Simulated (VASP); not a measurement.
# Ga15N15F (a cell with a defect) in VASP: single point with PBE

Aim: the single point of Ga15N15F (a cell with a defect) with PBE.

All numbers are computed with VASP 6.6.1; they aren't measurements. Logs are shortened: lines on timing, memory, paths and dates and some standing lists are left out, and cuts for length are marked.

## Step 1: The cell of the first run

The cell holds a defect, 31 atoms: a = 6.437 Å, b = 6.437 Å, c = 10.487 Å, α = 90.00°, β = 90.00°, γ = 120.00°.

## Step 2: Single point, PBE, collinear spin

INCAR reads:

```
PREC = Accurate
ENCUT = 520
EDIFF = 1E-7
ISMEAR = 0
SIGMA = 0.01
LREAL = Auto
LASPH = True
NELM = 150
ALGO = Normal
ISIF = 2
LWAVE = False
LCHARG = False
ISPIN = 2
MAGMOM = 0 0 0 0 0 0 0 0 0 0 0 0 0 0 0 0 0 0.01 0 0 0 0 0 0.32 0.01 0.01 0.12 0.33 0 0.01 0
LORBIT = 11
NUPDOWN = 1.0
GGA = PE
NBANDS = 164
```

KPOINTS reads:

```
Automatic mesh
0
Gamma
  1 1 1
  0.25 0.25 0.25
```

POSCAR reads:

```
Ga15N15F
1.0
    6.4372426918      0.0000000000      0.0000000000
   -3.2186213459      5.5748157015      0.0000000000
    0.0000000000      0.0000000000     10.4870679887
Ga F N
15 1 15
Direct
    0.3393201145      0.1656262449      0.2309644268
    0.1420485017      0.3423367478      0.5060035619
    0.3489141485      0.1713331797      0.7455512056
    0.1672020906      0.3329934765      0.9971641697
    0.3377578527      0.6646690419      0.2480884646
    0.1479903839      0.8038643049      0.5058623684
    0.3388610326      0.6656744216      0.7506271047
    0.1675406451      0.8333784785      0.9967910514
    0.8349144749      0.1606581750      0.2505596803
    0.8326087903      0.1661146857      0.7479651865
    0.6718141001      0.3357433379      0.9954844829
    0.8355312659      0.6667205881      0.2506883237
    0.6622582968      0.8299131001      0.5045267351
    0.8332509593      0.6592558707      0.7478284245
    0.6683718590      0.8336290965      0.9985289897
    0.3240134504      0.1622307211      0.4303802783
    0.1699722903      0.3320712674      0.1880025677
    0.3354551235      0.1674427639      0.9391306889
    0.1707290593      0.3310398843      0.6882747669
    0.3330044757      0.6644496393      0.4377171803
    0.1697799652      0.8301195108      0.1879524330
    0.3344199540      0.6662048691      0.9381102958
    0.1719351971      0.8344656186      0.6890020539
    0.8406937364      0.1458533176      0.4332690837
    0.6743811143      0.3342470692      0.1887749115
    0.8360931190      0.1654888188      0.9390724113
    0.6753230857      0.3342623578      0.6950260519
    0.8481787128      0.7020577244      0.4322476714
    0.6670023334      0.8298811826      0.1860416189
    0.8365129591      0.6694014590      0.9391286718
    0.6695149757      0.8313255109      0.6905268221
```

Potentials or basis: VASP PAW PBE potentials, release 64 (Ga_d, F, N).

Launch:

```console
cat potpaw_PBE.64/Ga_d/POTCAR potpaw_PBE.64/F/POTCAR potpaw_PBE.64/N/POTCAR > POTCAR
mpirun -np 1 vasp_std > vasp.out
```

OUTCAR:

```text
PREC = Accurate
   ENCUT = 520
   EDIFF = 1E-7
   ISMEAR = 0
   LREAL = Auto
   LASPH = True
   NELM = 150
   ISIF = 2
   ISPIN = 2
   LORBIT = 11
   NUPDOWN = 1.0
   GGA = PE

 ion  position               nearest neighbor table
   1  0.339  0.166  0.231-  25 1.92  21 1.92  17 1.93  16 2.09
   2  0.142  0.342  0.506-  24 1.87  19 1.93  20 1.94  16 2.17
   3  0.349  0.171  0.746-  27 1.90  23 1.97  19 1.98  18 2.03
   4  0.167  0.333  0.997-  26 1.94  18 1.96  22 1.96  17 2.00
   5  0.338  0.665  0.248-  29 1.95  17 1.96  21 1.96  20 1.99
   6  0.148  0.804  0.506-  28 1.87  23 1.93  20 1.95  16 2.15
   7  0.339  0.666  0.751-  31 1.95  22 1.97  19 1.98  23 1.98
   8  0.168  0.833  0.997-  30 1.94  18 1.96  22 1.96  21 2.00
   9  0.835  0.161  0.251-  24 1.92  29 1.96  25 1.97  17 1.98
  10  0.833  0.166  0.748-  27 1.90  31 1.96  19 1.99  26 2.00
  11  0.672  0.336  0.995-  30 1.95  26 1.96  18 1.97  25 2.03
  12  0.836  0.667  0.251-  28 1.91  25 1.96  29 1.97  21 1.98
  13  0.662  0.830  0.505-  28 1.92  24 1.92  31 1.95  20 1.96
  14  0.833  0.659  0.748-  27 1.89  31 1.97  23 1.99  30 2.01
  15  0.668  0.834  0.999-  26 1.95  30 1.95  29 1.97  22 1.97
  16  0.324  0.162  0.430-   1 2.09   6 2.15   2 2.17
  17  0.170  0.332  0.188-   1 1.93   5 1.96   9 1.98   4 2.00
  18  0.335  0.167  0.939-   4 1.96   8 1.96  11 1.97   3 2.03
  19  0.171  0.331  0.688-   2 1.93   7 1.98   3 1.98  10 1.99
  20  0.333  0.664  0.438-   2 1.94   6 1.95  13 1.96   5 1.99
  21  0.170  0.830  0.188-   1 1.92   5 1.96  12 1.98   8 2.00
  22  0.334  0.666  0.938-   4 1.96   8 1.96   7 1.97  15 1.97
  23  0.172  0.834  0.689-   6 1.93   3 1.97   7 1.98  14 1.99
  24  0.841  0.146  0.433-   2 1.87  13 1.92   9 1.92
  25  0.674  0.334  0.189-   1 1.92  12 1.96   9 1.97  11 2.03
  26  0.836  0.165  0.939-   4 1.94  15 1.95  11 1.96  10 2.00
  27  0.675  0.334  0.695-  14 1.89   3 1.90  10 1.90
  28  0.848  0.702  0.432-   6 1.87  12 1.91  13 1.92
  29  0.667  0.830  0.186-   5 1.95   9 1.96  15 1.97  12 1.97
  30  0.837  0.669  0.939-   8 1.94  11 1.95  15 1.95  14 2.01
  31  0.670  0.831  0.691-   7 1.95  13 1.95  10 1.96  14 1.97

  LATTYP: Found a hexagonal cell.
 ALAT       =     6.4372426918
 C/A-ratio  =     1.6291242215

  Lattice vectors:

 A1 = (   6.4372426918,   0.0000000000,   0.0000000000)
 A2 = (  -3.2186213459,   5.5748157015,   0.0000000000)
 A3 = (   0.0000000000,   0.0000000000,  10.4870679887)

Analysis of symmetry for initial positions (statically):
=====================================================================
 Subroutine PRICEL returns:
 Original cell was already a primitive cell.

 Routine SETGRP: Setting up the symmetry group for a
 hexagonal supercell.

 Subroutine GETGRP returns: Found  1 space group operations
 (whereof  1 operations were pure point group operations)
 out of a pool of 24 trial point group operations.

The static configuration has the point symmetry C_1 .

Analysis of symmetry for dynamics (positions and initial velocities):
=====================================================================
 Subroutine PRICEL returns:
 Original cell was already a primitive cell.

 Routine SETGRP: Setting up the symmetry group for a
 hexagonal supercell.

 Subroutine GETGRP returns: Found  1 space group operations
 (whereof  1 operations were pure point group operations)
 out of a pool of 24 trial point group operations.

The dynamic configuration has the point symmetry C_1 .

Analysis of structural, dynamic, and magnetic symmetry:
=====================================================================
 Subroutine PRICEL returns:
 Original cell was already a primitive cell.

 Routine SETGRP: Setting up the symmetry group for a
 hexagonal supercell.

 Subroutine GETGRP returns: Found  1 space group operations
 (whereof  1 operations were pure point group operations)
 out of a pool of 24 trial point group operations.

The overall configuration has the point symmetry C_1 .

 Subroutine INISYM returns: Found  1 space group operations
 (whereof  1 operations are pure point group operations),
 and found     1 'primitive' translations

----------------------------------------------------------------------------------------

                                     Primitive cell

  volume of cell :     376.3436

  direct lattice vectors                    reciprocal lattice vectors
     6.437242692  0.000000000  0.000000000     0.155346015  0.089689064  0.000000000
[... 115 lines left out ...]
 SYSTEM =  unknown system
   PREC   = accura    normal or accurate (medium, high low for compatibility)
   ISTART =      0    job   : 0-new  1-cont  2-samecut
   ICHARG =      2    charge: 1-file 2-atom 10-const
   ISPIN  =      2    spin polarized calculation?
   LNONCOLLINEAR =      F non collinear calculations
   LSORBIT =      F    spin-orbit coupling
   LASPH  =      T    aspherical Exc in radial PAW
   ENCUT  =  520.0 eV  38.22 Ry    6.18 a.u.  11.97 11.97 19.50*2*pi/ulx,y,z
   NELM   =    150;   NELMIN=  2; NELMDL= -5     # of ELM steps
   EDIFF  = 0.1E-06   stopping-criterion for ELM
   LREAL  =      T    real-space projection
   EDIFFG = 0.1E-05   stopping-criterion for IOM
   NSW    =      0    number of steps for IOM
   IBRION =     -1    ionic relax: 0-MD 1-quasi-New 2-CG
   NFREE  =      0    steps in history (QN), initial steepest desc. (CG)
   ISIF   =      2    stress and relaxation
   ISYM   =      2    0-nonsym 1-usesym 2-fastsym
   POTIM  = 0.5000    time-step for ionic-motion
   TEBEG  =    0.0;   TEEND  =   0.0 temperature during run
   PSTRESS=    0.0 pullay stress
   NELECT =     277.0000    total number of electrons
   NUPDOWN=       1.0000    fix difference up-down
   EMIN   =  10.00;   EMAX   =-10.00  energy-range for DOS
   EFERMI =   0.00;   METHOD = LEGACY
   ISMEAR =     0;   SIGMA  =   0.01  broadening in eV -4-tet -1-fermi 0-gaus
   EFERMI_NEDOS =   21; number of points for ismear=-14 and -15
   IALGO  =     38    algorithm
   IMIX   =      4    mixing-type and parameters
     AMIX     =   0.40;   BMIX     =  1.00
     AMIX_MAG =   1.60;   BMIX_MAG =  1.00
  volume/ion in A,a.u.               =      12.14        81.93
  Fermi-wavevector in a.u.,A,eV,Ry     =   1.478109  2.793222 29.726111  2.184808
  Thomas-Fermi vector in A             =   2.592431
   LORBIT       =     11    0 simple, 1 ext, 2 COOP (PROOUT), +10 PAW based schemes
   GGA     = PE    functional components
   LHFCALC =     F    Hartree Fock is set to
   AEXX    =    0.0000 exact exchange contribution
   IVDW    =     0    specifies the selected vdW correction
   LEPSILON=     F    determine dielectric tensor
   LRPA    =     F    only Hartree local field effects (RPA)
 spin polarized calculation
 Gauss-broadening in eV      SIGMA  =   0.01
  energy-cutoff  :      520.00
  volume of cell :      376.34
 maximum number of plane-waves:     10144
   NGX = 23   NGY = 23   NGZ = 39

 number of electron     276.9999965 magnetization       0.9999992

 Free energy of the ion-electron system (eV)
  ---------------------------------------------------
  ext. energy  EPLUGINS =         0.00000000
  ---------------------------------------------------
  free energy    TOTEN  =      -186.97884058 eV

  energy without entropy =     -186.97884058  energy(sigma->0) =     -186.97884058

 E-fermi :   4.8734     XC(G=0): -11.2244

 val. band max:        4.7765968889   @ k =   0.5000  -0.2500   0.2500
 cond. band min:       5.1202089257   @ k =  -0.2500   0.5000   0.2500
 fundamental gap:      0.3436120368
 Fermi energy:         4.6409580747

 spin component 1

 k-point     1 :       0.2500    0.2500    0.2500
  band No.  band energies     occupation
      1     -19.3770      1.00000
      2     -11.0210      1.00000
      3     -10.8704      1.00000
      4     -10.7537      1.00000
      5     -10.7170      1.00000
      6     -10.6869      1.00000
[... 907 lines left out ...]
    149      10.3353      0.00000
    150      10.4379      0.00000
 Fermi energy:         4.8734497511

 spin component 2

 k-point     1 :       0.2500    0.2500    0.2500
  band No.  band energies     occupation
      1     -19.3747      1.00000
      2     -11.0095      1.00000
      3     -10.8650      1.00000
      4     -10.7389      1.00000
      5     -10.7079      1.00000
      6     -10.6794      1.00000
[... 907 lines left out ...]
    149      10.3463      0.00000
    150      10.4617      0.00000
 [bands above 150 left out]

------------------------ aborting loop because EDIFF is reached ----------------------------------------

  FORCE on cell =-STRESS in cart. coord.  units (eV):
  Direction    XX          YY          ZZ          XY          YZ          ZX
  --------------------------------------------------------------------------------------
  -------------------------------------------------------------------------------------
  Total       -1.0145036     -0.6287156      5.1372296     -0.1236581      0.1249581      0.1732206
  in kB       -4.3189652     -2.6765807     21.8703172     -0.5264397      0.5319740      0.7374381
  external PRESSURE =       4.9582571 kB  Pullay stress =       0.0000000 kB

 VOLUME and BASIS-vectors are now :
 -----------------------------------------------------------------------------
  energy-cutoff  :      520.00
  volume of cell :      376.34
      direct lattice vectors                 reciprocal lattice vectors
     6.437242692  0.000000000  0.000000000     0.155346015  0.089689064  0.000000000
    -3.218621346  5.574815702  0.000000000     0.000000000  0.179378127  0.000000000
     0.000000000  0.000000000 10.487067989     0.000000000  0.000000000  0.095355537

 POSITION                                       TOTAL-FORCE (eV/Angst)
 -----------------------------------------------------------------------------------
      1.65120      0.92334      2.42214        -0.019411      0.027780     -0.022793
     -0.18745      1.90846      5.30649        -0.074124     -0.057651     -0.073444
      1.69459      0.95515      7.81865        -0.118299      0.008785     -0.008643
      0.00454      1.85638     10.45733         0.039964     -0.004267      0.009959
      0.03491      3.70541      2.60172        -0.049238      0.038740      0.012893
     -1.63468      4.48140      5.30501        -0.046656     -0.118964     -0.061853
[... 23 lines left out ...]
      3.23029      3.73179      9.84871         0.005869     -0.021616     -0.049983
      1.63411      4.63449      7.24160         0.011015     -0.007368      0.063517
 -----------------------------------------------------------------------------------
    total drift:                               -0.003398      0.002576     -0.005044

  FREE ENERGIE OF THE ION-ELECTRON SYSTEM (eV)
  ---------------------------------------------------
  free  energy   TOTEN  =      -186.9788405792 eV

  energy  without entropy=     -186.9788405792  energy(sigma->0) =     -186.97884058

 total charge

# of ion       s       p       d       tot
------------------------------------------
    1        0.814   0.802  10.154  11.769
    2        0.817   0.816  10.151  11.785
    3        0.795   0.856  10.162  11.812
    4        0.794   0.867  10.165  11.826
    5        0.791   0.862  10.163  11.816
    6        0.814   0.814  10.151  11.780
[... 23 lines left out ...]
   30        1.236   2.486   0.000   3.722
   31        1.234   2.493   0.000   3.726
--------------------------------------------------
tot         32.289  54.257 152.452 238.998

 magnetization (x)

# of ion       s       p       d       tot
------------------------------------------
    1       -0.000  -0.000   0.000  -0.000
    2       -0.003  -0.002   0.005   0.000
    3       -0.001  -0.001   0.003   0.002
    4       -0.000   0.000   0.000   0.001
    5       -0.000   0.000   0.000   0.000
    6       -0.003  -0.002   0.005   0.000
[... 23 lines left out ...]
   30        0.000   0.007   0.000   0.008
   31       -0.000  -0.002   0.000  -0.002
--------------------------------------------------
tot          0.003   0.669   0.035   0.707
```

It took 36 min on 1 thread of Intel Xeon Platinum 8488C (Sapphire Rapids), shared host; peak memory 0.86 GiB.

Results:

```yaml
Free_energy: -186.9788 eV
Pressure: 0.5 GPa
Largest_force: 0.148 eV/Å
Net_moment: 1.00 μB per cell
Site_moments: Ga -0.00, +0.00, -0.01 (each value once); F +0.00; N +0.00, +0.01, -0.00, +0.27, +0.13 (each value once) μB
Valence_electrons_inside_the_program's_atomic_spheres: Ga 11.77, 11.79, 11.81, 11.83, 11.82, 11.78, 11.84, 11.80, 11.87 (each value once); F 6.07; N 3.72, 3.71, 3.68, 3.69, 3.73 (each value once)
```

Forces in eV/Å, atoms in the order of the input:
```
Ga  -0.019  0.028 -0.023
Ga  -0.074 -0.058 -0.073
Ga  -0.118  0.009 -0.009
Ga   0.040 -0.004  0.010
Ga  -0.049  0.039  0.013
Ga  -0.047 -0.119 -0.062
Ga  -0.041  0.025  0.011
Ga   0.073 -0.027  0.030
Ga  -0.052  0.037  0.108
Ga   0.011 -0.011  0.006
Ga   0.054 -0.039  0.057
Ga  -0.056  0.044  0.075
Ga   0.109  0.026 -0.096
Ga  -0.069  0.111 -0.022
Ga   0.034 -0.031  0.033
F    0.013 -0.017  0.048
N   -0.033  0.009  0.002
N    0.031 -0.027 -0.060
N    0.042  0.006  0.041
N   -0.028  0.063  0.007
N    0.040  0.031 -0.047
N   -0.004  0.000 -0.019
N    0.022 -0.005 -0.058
N    0.131  0.005  0.001
N   -0.030 -0.055 -0.048
N    0.001  0.009  0.002
N   -0.003 -0.006  0.019
N    0.013 -0.024  0.076
N   -0.006  0.009 -0.035
N    0.006 -0.022 -0.050
N    0.011 -0.007  0.064
```

Stress tensor (GPa, compression positive):
```
-0.43 -0.05  0.07
-0.05 -0.27  0.05
 0.07  0.05  2.19
```

Caveat: the k points lie up to 0.56 Å⁻¹ apart; the total moment is fixed, so each spin has its own Fermi level and the state may be an excited one.
